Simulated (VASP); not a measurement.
# HfN (Fm-3m) in VASP: a series of runs

The runs below take HfN through single point, relaxation of cell and atoms, with LDA.

All numbers are computed with VASP 6.6.1; they aren't measurements. Logs are shortened: lines on timing, memory, paths and dates and some standing lists are left out, and cuts for length are marked.

### Step 1. The cell of the first run

Symmetry: Fm-3m, No. 225, cubic system. The conventional cell has a = 4.512 Å, b = 4.512 Å, c = 4.512 Å, α = 90.00°, β = 90.00°, γ = 90.00°. Hf (site symmetry m-3m) has 6 N at 2.26 Å within 3.0 Å. Within 3.0 Å of N (site symmetry m-3m) lie 6 Hf at 2.26 Å.

### Step 2. Single point, LDA

The input, INCAR:

```
SYSTEM = HfN
PREC     = Accurate       ! precision mode
ENCUT    = 600            ! plane-wave cutoff, eV
EDIFF    = 1E-6           ! SCF threshold, eV
ISMEAR   = 0              ! smearing method
SIGMA    = 0.1            ! smearing width, eV
LREAL    = .FALSE.        ! projectors in reciprocal space
LASPH    = .TRUE.         ! aspherical terms in the spheres
NELM     = 120            ! most SCF steps
ALGO     = Normal         ! electronic algorithm
ISIF     = 2              ! what is computed and relaxed
LWAVE    = .FALSE.        ! write WAVECAR
LCHARG   = .TRUE.         ! write CHGCAR
GGA      = CA             ! functional
LELF     = .TRUE.         ! ELF
LVHAR    = .TRUE.       
NBANDS   = 14             ! bands
GGA_COMPAT= .FALSE.
```

The input, KPOINTS:

```
Automatic mesh
0
G
  8 8 8
  0 0 0
```

The input, POSCAR:

```
HfN
1.0
    0.0000000000      2.2560000000      2.2560000000
    2.2560000000      0.0000000000      2.2560000000
    2.2560000000      2.2560000000      0.0000000000
Hf N
1 1
Direct
    0.0000000000      0.0000000000      0.0000000000
    0.5000000000      0.5000000000      0.5000000000
```

Potentials or basis: VASP PAW LDA potentials, release 64 (Hf_pv, N).

The run is started by

```sh
$ cat potpaw_LDA.64/Hf_pv/POTCAR potpaw_LDA.64/N/POTCAR > POTCAR
$ mpirun -np 1 vasp_std > vasp.out
```

OUTCAR:

```text
SYSTEM = HfN
   PREC = Accurate
   ENCUT = 600
   EDIFF = 1E-6
   ISMEAR = 0
   LREAL = .FALSE.
   LASPH = .TRUE.
   NELM = 120
   ISIF = 2
   GGA = CA

 ion  position               nearest neighbor table
   1  0.000  0.000  0.000-   2 2.26   2 2.26   2 2.26   2 2.26   2 2.26   2 2.26
   2  0.500  0.500  0.500-   1 2.26   1 2.26   1 2.26   1 2.26   1 2.26   1 2.26

  LATTYP: Found a face centered cubic cell.
 ALAT       =     4.5120000000

  Lattice vectors:

 A1 = (   0.0000000000,   2.2560000000,   2.2560000000)
 A2 = (   2.2560000000,   0.0000000000,   2.2560000000)
 A3 = (   2.2560000000,   2.2560000000,   0.0000000000)

Analysis of symmetry for initial positions (statically):
=====================================================================
 Subroutine PRICEL returns:
 Original cell was already a primitive cell.

 Routine SETGRP: Setting up the symmetry group for a
 face centered cubic supercell.

 Subroutine GETGRP returns: Found 48 space group operations
 (whereof 48 operations were pure point group operations)
 out of a pool of 48 trial point group operations.

The static configuration has the point symmetry O_h .

Analysis of symmetry for dynamics (positions and initial velocities):
=====================================================================
 Subroutine PRICEL returns:
 Original cell was already a primitive cell.

 Routine SETGRP: Setting up the symmetry group for a
 face centered cubic supercell.

 Subroutine GETGRP returns: Found 48 space group operations
 (whereof 48 operations were pure point group operations)
 out of a pool of 48 trial point group operations.

The dynamic configuration has the point symmetry O_h .

 Subroutine INISYM returns: Found 48 space group operations
 (whereof 48 operations are pure point group operations),
 and found     1 'primitive' translations

----------------------------------------------------------------------------------------

                                     Primitive cell

  volume of cell :      22.9640

  direct lattice vectors                    reciprocal lattice vectors
     0.000000000  2.256000000  2.256000000    -0.221631206  0.221631206  0.221631206
     2.256000000  0.000000000  2.256000000     0.221631206 -0.221631206  0.221631206
     2.256000000  2.256000000  0.000000000     0.221631206  0.221631206 -0.221631206

  length of vectors
     3.190465797  3.190465797  3.190465797     0.383876509  0.383876509  0.383876509

  position of ions in fractional coordinates (direct lattice)
     0.000000000  0.000000000  0.000000000
     0.500000000  0.500000000  0.500000000

  ion indices of the primitive-cell ions
   primitive index   ion index
                 1           1
                 2           2

----------------------------------------------------------------------------------------

 KPOINTS: Automatic mesh

Automatic generation of k-mesh.
 Grid dimensions read from file:
 generate k-points for:    8    8    8

 Generating k-lattice:

  Cartesian coordinates                     Fractional coordinates (reciprocal lattice)
    -0.027703901  0.027703901  0.027703901     0.125000000  0.000000000  0.000000000
     0.027703901 -0.027703901  0.027703901     0.000000000  0.125000000  0.000000000
     0.027703901  0.027703901 -0.027703901     0.000000000  0.000000000  0.125000000

  Length of vectors
     0.047984564  0.047984564  0.047984564

  Shift w.r.t. Gamma in fractional coordinates (k-lattice)
     0.000000000  0.000000000  0.000000000

 Subroutine IBZKPT returns following result:
 ===========================================

 Found     29 irreducible k-points:

 Following reciprocal coordinates:
            Coordinates               Weight
  0.000000  0.000000  0.000000      1.000000
  0.125000  0.000000  0.000000      8.000000
  0.250000  0.000000  0.000000      8.000000
  0.375000  0.000000  0.000000      8.000000
  0.500000  0.000000  0.000000      4.000000
  0.125000  0.125000  0.000000      6.000000
[... 16 lines left out ...]
  0.500000  0.250000  0.125000     48.000000
 -0.375000  0.250000  0.125000     24.000000
 [... further k-points ...]
   k-points           NKPTS =     29   k-points in BZ     NKDIM =     29   number of bands    NBANDS=     14
   number of dos      NEDOS =    301   number of ions     NIONS =      2
   total plane-waves  NPLWV =  21952
   dimension x,y,z NGX =    28 NGY =   28 NGZ =   28
   dimension x,y,z NGXF=    56 NGYF=   56 NGZF=   56
   ions per type =               1   1
   NGX,Y,Z   is equivalent  to a cutoff of  14.59, 14.59, 14.59 a.u.
   NGXF,Y,Z  is equivalent  to a cutoff of  29.18, 29.18, 29.18 a.u.
 SYSTEM =  HfN
   PREC   = accura    normal or accurate (medium, high low for compatibility)
   ISTART =      0    job   : 0-new  1-cont  2-samecut
   ICHARG =      2    charge: 1-file 2-atom 10-const
   ISPIN  =      1    spin polarized calculation?
   LNONCOLLINEAR =      F non collinear calculations
   LSORBIT =      F    spin-orbit coupling
   LASPH  =      T    aspherical Exc in radial PAW
   ENCUT  =  600.0 eV  44.10 Ry    6.64 a.u.   6.37  6.37  6.37*2*pi/ulx,y,z
   NELM   =    120;   NELMIN=  2; NELMDL= -5     # of ELM steps
   EDIFF  = 0.1E-05   stopping-criterion for ELM
   LREAL  =      F    real-space projection
   EDIFFG = 0.1E-04   stopping-criterion for IOM
   NSW    =      0    number of steps for IOM
   IBRION =     -1    ionic relax: 0-MD 1-quasi-New 2-CG
   NFREE  =      0    steps in history (QN), initial steepest desc. (CG)
   ISIF   =      2    stress and relaxation
   ISYM   =      2    0-nonsym 1-usesym 2-fastsym
   POTIM  = 0.5000    time-step for ionic-motion
   TEBEG  =    0.0;   TEEND  =   0.0 temperature during run
   PSTRESS=    0.0 pullay stress
   NELECT =      15.0000    total number of electrons
   NUPDOWN=      -1.0000    fix difference up-down
   EMIN   =  10.00;   EMAX   =-10.00  energy-range for DOS
   EFERMI =   0.00;   METHOD = LEGACY
   ISMEAR =     0;   SIGMA  =   0.10  broadening in eV -4-tet -1-fermi 0-gaus
   EFERMI_NEDOS =   21; number of points for ismear=-14 and -15
   IALGO  =     38    algorithm
   IMIX   =      4    mixing-type and parameters
     AMIX     =   0.40;   BMIX     =  1.00
     AMIX_MAG =   1.60;   BMIX_MAG =  1.00
  volume/ion in A,a.u.               =      11.48        77.48
  Fermi-wavevector in a.u.,A,eV,Ry     =   1.420440  2.684242 27.451783  2.017649
  Thomas-Fermi vector in A             =   2.541355
   LORBIT       =      0    0 simple, 1 ext, 2 COOP (PROOUT), +10 PAW based schemes
   GGA     = CA    functional components
   LHFCALC =     F    Hartree Fock is set to
   AEXX    =    0.0000 exact exchange contribution
   IVDW    =     0    specifies the selected vdW correction
   LEPSILON=     F    determine dielectric tensor
   LRPA    =     F    only Hartree local field effects (RPA)
 non-spin polarized calculation
 Gauss-broadening in eV      SIGMA  =   0.10
  energy-cutoff  :      600.00
  volume of cell :       22.96
 maximum number of plane-waves:       778
 NGX is ok and might be reduce to    28

 number of electron      15.0000002 magnetization

 Free energy of the ion-electron system (eV)
  ---------------------------------------------------
  ext. energy  EPLUGINS =         0.00000000
  ---------------------------------------------------
  free energy    TOTEN  =       -23.83275839 eV

  energy without entropy =      -23.82841048  energy(sigma->0) =      -23.83058444

 E-fermi :   8.2151     XC(G=0): -13.0009

 val. band max:        8.1701316131   @ k =   0.1250   0.0000   0.0000
 cond. band min:       8.2303892001   @ k =   0.3750   0.1250   0.0000
 fundamental gap:      0.0602575869
 Fermi energy:         8.2151332257

 k-point     1 :       0.0000    0.0000    0.0000
  band No.  band energies     occupation
      1     -22.7018      2.00000
      2     -22.7018      2.00000
      3     -22.7018      2.00000
      4      -9.0179      2.00000
      5       5.2867      2.00000
      6       5.2867      2.00000
      7       5.2867      2.00000
      8       7.8319      2.00000
      9       7.8319      2.00000
     10       7.8319      2.00000
     11      10.1416      0.00000
     12      10.1416      0.00000
     13      10.2601      0.00000
     14      17.8885      0.00000

 k-point     2 :       0.1250    0.0000    0.0000
  band No.  band energies     occupation
      1     -22.8608      2.00000
      2     -22.7151      2.00000
      3     -22.7151      2.00000
      4      -8.6554      2.00000
      5       3.9657      2.00000
      6       4.4789      2.00000
      7       4.4789      2.00000
      8       8.1701      1.47550
      9       8.3269      0.11383
     10       8.3269      0.11383
     11      11.2649      0.00000
     12      11.2664      0.00000
     13      11.2664      0.00000
     14      19.0513      0.00000

 k-point     3 :       0.2500    0.0000    0.0000
  band No.  band energies     occupation
      1     -23.2234      2.00000
      2     -22.7470      2.00000
      3     -22.7470      2.00000
      4      -7.7382      2.00000
      5       1.8519      2.00000
      6       3.2358      2.00000
      7       3.2358      2.00000
      8       8.8113      0.00000
      9       9.5288      0.00000
     10       9.5288      0.00000
     11      13.0441      0.00000
     12      13.5541      0.00000
     13      13.5541      0.00000
     14      19.5735      0.00000

 k-point     4 :       0.3750    0.0000    0.0000
  band No.  band energies     occupation
      1     -23.5604      2.00000
      2     -22.7786      2.00000
      3     -22.7786      2.00000
      4      -6.6934      2.00000
      5       0.1076      2.00000
      6       2.3658      2.00000
      7       2.3658      2.00000
      8      10.1005      0.00000
      9      11.0652      0.00000
     10      11.0652      0.00000
     11      13.7540      0.00000
     12      15.8528      0.00000
     13      15.8528      0.00000
     14      19.5519      0.00000

 k-point     5 :       0.5000    0.0000    0.0000
  band No.  band energies     occupation
      1     -23.6935      2.00000
      2     -22.7915      2.00000
      3     -22.7915      2.00000
      4      -6.1783      2.00000
      5      -0.6281      2.00000
      6       2.0620      2.00000
      7       2.0620      2.00000
      8      11.5228      0.00000
      9      11.9090      0.00000
     10      11.9090      0.00000
     11      12.8068      0.00000
[... 276 lines left out ...]
 k-point    22 :       0.3750    0.2500    0.1250
  band No.  band energies     occupation
      1     -23.2879      2.00000
      2     -22.9256      2.00000
      3     -22.7990      2.00000
      4      -7.4365      2.00000
      5       1.1902      2.00000
      6       3.1427      2.00000
      7       3.5715      2.00000
      8       7.4476      2.00000
      9      11.0243      0.00000
     10      11.5319      0.00000
     11      11.8771      0.00000
     12      13.5930      0.00000
     13      16.5609      0.00000
     14      19.5685      0.00000

 k-point    23 :       0.5000    0.2500    0.1250
  band No.  band energies     occupation
      1     -23.4621      2.00000
      2     -23.0168      2.00000
      3     -22.8470      2.00000
      4      -6.9476      2.00000
      5       0.7341      2.00000
      6       2.5351      2.00000
      7       2.9800      2.00000
      8       8.4745      0.00024
      9      11.7369      0.00000
     10      11.9730      0.00000
     11      13.2543      0.00000
     12      15.5219      0.00000
     13      17.4043      0.00000
     14      19.3604      0.00000

 k-point    24 :      -0.3750    0.2500    0.1250
  band No.  band energies     occupation
      1     -23.5363      2.00000
      2     -23.0408      2.00000
      3     -22.8763      2.00000
      4      -6.7473      2.00000
      5       0.5419      2.00000
      6       2.5264      2.00000
      7       2.5698      2.00000
      8       9.8785      0.00000
      9      10.2943      0.00000
     10      12.5777      0.00000
     11      14.6637      0.00000
     12      16.0129      0.00000
     13      17.6832      0.00000
     14      18.9164      0.00000

 [... further k-points ...]

------------------------ aborting loop because EDIFF is reached ----------------------------------------

  FORCE on cell =-STRESS in cart. coord.  units (eV):
  Direction    XX          YY          ZZ          XY          YZ          ZX
  --------------------------------------------------------------------------------------
  -------------------------------------------------------------------------------------
  Total       -1.3444400     -1.3444400     -1.3444400      0.0000000     -0.0000000      0.0000000
  in kB      -93.8004091    -93.8004091    -93.8004091      0.0000000     -0.0000000      0.0000000
  external PRESSURE =     -93.8004091 kB  Pullay stress =       0.0000000 kB

 VOLUME and BASIS-vectors are now :
 -----------------------------------------------------------------------------
  energy-cutoff  :      600.00
  volume of cell :       22.96
      direct lattice vectors                 reciprocal lattice vectors
     0.000000000  2.256000000  2.256000000    -0.221631206  0.221631206  0.221631206
     2.256000000  0.000000000  2.256000000     0.221631206 -0.221631206  0.221631206
     2.256000000  2.256000000  0.000000000     0.221631206  0.221631206 -0.221631206

 POSITION                                       TOTAL-FORCE (eV/Angst)
 -----------------------------------------------------------------------------------
      0.00000      0.00000      0.00000         0.000000      0.000000      0.000000
      2.25600      2.25600      2.25600        -0.000000     -0.000000     -0.000000
 -----------------------------------------------------------------------------------
    total drift:                                0.000000      0.000000      0.000000

  FREE ENERGIE OF THE ION-ELECTRON SYSTEM (eV)
  ---------------------------------------------------
  free  energy   TOTEN  =       -23.8327583929 eV

  energy  without entropy=      -23.8284104842  energy(sigma->0) =      -23.83058444
```

Wall time 17 s (1 thread of Intel Xeon 8481C, shared host); peak memory 0.15 GiB.

Results:

```
Free energy            : -23.8328 eV
Pressure               : -9.4 GPa
Band gap on the k mesh : zero (an odd number of electrons rules out a gap without spin polarisation)
```

Levels at points of the mesh, in eV from the Fermi level:
```tsv
k point	band 5	band 6	band 7	band 8	band 9	band 10	band 11	band 12
(0.00, 0.00, 0.00)	-2.93	-2.93	-2.93	-0.38	-0.38	-0.38	1.93	1.93
(0.50, 0.00, 0.00)	-8.84	-6.15	-6.15	3.31	3.69	3.69	4.59	8.88
(0.50, 0.50, 0.00)	-5.27	-3.83	-3.58	-3.58	4.07	5.53	5.53	5.73
```

Caveat: the cell stands under tension; spin-orbit coupling is left out, which moves the levels of the heavy elements; an odd number of electrons without spin polarisation forces a metal; a magnetic or distorted state may lie lower.

### Step 3. Relaxation of cell and atoms, LDA

This run uses another cell than the first one, of 11.17 Å³/atom.

The input, INCAR:

```
PREC = Accurate ; ENCUT = 600
EDIFF = 1E-7 ; ISMEAR = 0
SIGMA = 0.1 ; LREAL = False
LASPH = True ; NELM = 120
ALGO = Normal ; ISIF = 3
LWAVE = False ; LCHARG = False
IBRION = 2 ; NSW = 100
EDIFFG = -0.002 ; GGA_COMPAT = False
NELMIN = 4
```

The input, KPOINTS:

```
Automatic mesh
0
Gamma
  16 16 16
```

The input, POSCAR:

```
HfN
1.0
    0.0000000000      2.2355532002      2.2355532002
    2.2355532002      0.0000000000      2.2355532002
    2.2355532002      2.2355532002      0.0000000000
Hf N
1 1
Direct
    0.0000000000      0.0000000000      0.0000000000
    0.5000000000      0.5000000000      0.5000000000
```

Potentials or basis: VASP PAW LDA potentials, release 64 (Hf_pv, N).

The run is started by

```sh
$ cat potpaw_LDA.64/Hf_pv/POTCAR potpaw_LDA.64/N/POTCAR > POTCAR
$ mpirun -np 1 vasp_std > vasp.out
```

It took 2.2 min on 1 thread of Intel Xeon 8481C, shared host; peak memory 0.19 GiB.

Results (log left out):

| Quantity | Value |
| --- | --- |
| Free energy | -23.8732 eV |
| Relaxed volume | 11.10 Å³/atom |
| Relaxed cell | a = 3.155 Å, b = 3.155 Å, c = 3.155 Å, α = 60.00°, β = 60.00°, γ = 60.00° |
| Space group after relaxing (to 0.1 Å) | Fm-3m (No. 225) |
| Energy gained by relaxing | 0.4 meV/atom |
| Ionic steps | 3 |
| Pressure after relaxing | 0.0 GPa |
| Band gap on the k mesh | zero (an odd number of electrons rules out a gap without spin polarisation) |

The path:
| step | energy change (eV) | largest force (eV/Å) | pressure (GPa) | volume (Å³) |
| --- | --- | --- | --- | --- |
| 1 | 0.0000 | 0.0000 | -1.90 | 22.35 |
| 2 | 0.0028 | 0.0000 | 4.11 | 21.92 |
| 3 | -0.0008 | 0.0000 | -0.01 | 22.21 |

Final structure:
```yaml
crystal:
  lattice:
    - [0.00000, 2.23094, 2.23094]
    - [2.23094, 0.00000, 2.23094]
    - [2.23094, 2.23094, 0.00000]
  atoms:
    - { symbol: Hf, position: [0.00000, 0.00000, 0.00000] }
    - { symbol: N, position: [0.50000, 0.50000, 0.50000] }
```

Levels at points of the mesh, in eV from the Fermi level:
```csv
k point,band 6,band 7,band 8,band 9,band 10,band 11
"(0.00, 0.00, 0.00)",-2.98,-2.98,-0.41,-0.41,-0.41,2.01
"(0.50, 0.00, 0.00)",-6.34,-6.34,3.46,3.87,3.87,4.76
"(0.50, 0.50, 0.00)",-3.99,-3.61,-3.61,4.26,5.79,5.79
```

Caveat: spin-orbit coupling is left out, which moves the levels of the heavy elements; an odd number of electrons without spin polarisation forces a metal; a magnetic or distorted state may lie lower. Zero-point motion and thermal expansion aren't in these numbers.

### Step 4. Single point, LDA

This run uses another cell than the first one, of 11.17 Å³/atom.

The input, INCAR:

```
SYSTEM = HfN
ALGO = Normal ; EDIFF = 1E-6
ENCUT = 600 ; GGA_COMPAT = .FALSE.
ISIF = 2 ; ISMEAR = 0
LASPH = .TRUE. ; LCHARG = .FALSE.
LREAL = .FALSE. ; LWAVE = .FALSE.
NBANDS = 14 ; NELM = 120
PREC = Accurate ; SIGMA = 0.1
```

The input, KPOINTS:

```
k-points
0
G
  8 8 8
  0 0 0
```

POSCAR is that of step 3.

The run is started by

```sh
$ cat potpaw_LDA.64/Hf_pv/POTCAR potpaw_LDA.64/N/POTCAR > POTCAR
$ mpirun -np 1 vasp_std > vasp.out
```

Run time: 12 s. Hardware: 1 thread of Intel Xeon 8481C, shared host; peak memory 0.15 GiB.

The run converged. Its results:

```yaml
Free_energy: -23.8538 eV
Pressure: -1.6 GPa
Band_gap_on_the_k_mesh: zero (an odd number of electrons rules out a gap without spin polarisation)
```

Levels at points of the mesh, in eV from the Fermi level:
```csv
k point,band 6,band 7,band 8,band 9,band 10,band 11
"(0.00, 0.00, 0.00)",-2.96,-2.96,-0.40,-0.40,-0.40,1.99
"(0.50, 0.00, 0.00)",-6.29,-6.29,3.43,3.83,3.83,4.74
"(0.50, 0.50, 0.00)",-3.96,-3.59,-3.59,4.22,5.74,5.74
```

Caveat: spin-orbit coupling is left out, which moves the levels of the heavy elements; an odd number of electrons without spin polarisation forces a metal; a magnetic or distorted state may lie lower.

### Step 5. Summary

| task | cell | k mesh | gap on the mesh (eV) | pressure (GPa) |
| --- | --- | --- | --- | --- |
| single point | a = 3.190 Å, angles 60.0°, 2 atoms | 8 × 8 × 8 | none | -9.4 |
| relaxation of cell and atoms | relaxed from a = 3.162 Å, angles 60.0°, 2 atoms | 16 × 16 × 16 | none | 0.0 |
| single point | a = 3.162 Å, angles 60.0°, 2 atoms | 8 × 8 × 8 | none | -1.6 |

Alike in all rows: level LDA; potentials or basis VASP PAW LDA potentials, release 64 (Hf_pv, N); no spin polarisation; cutoff (eV) 600; smearing gaussian 0.1 eV.

Caveats: spin-orbit coupling is left out, which moves the levels of the heavy elements; an odd number of electrons without spin polarisation forces a metal; a magnetic or distorted state may lie lower; the cell stands under tension (at least some runs).

Absolute energies hang on the potentials; compare differences alone.

The gap in the log of VASP goes by the Fermi energy; the results here count the filled bands.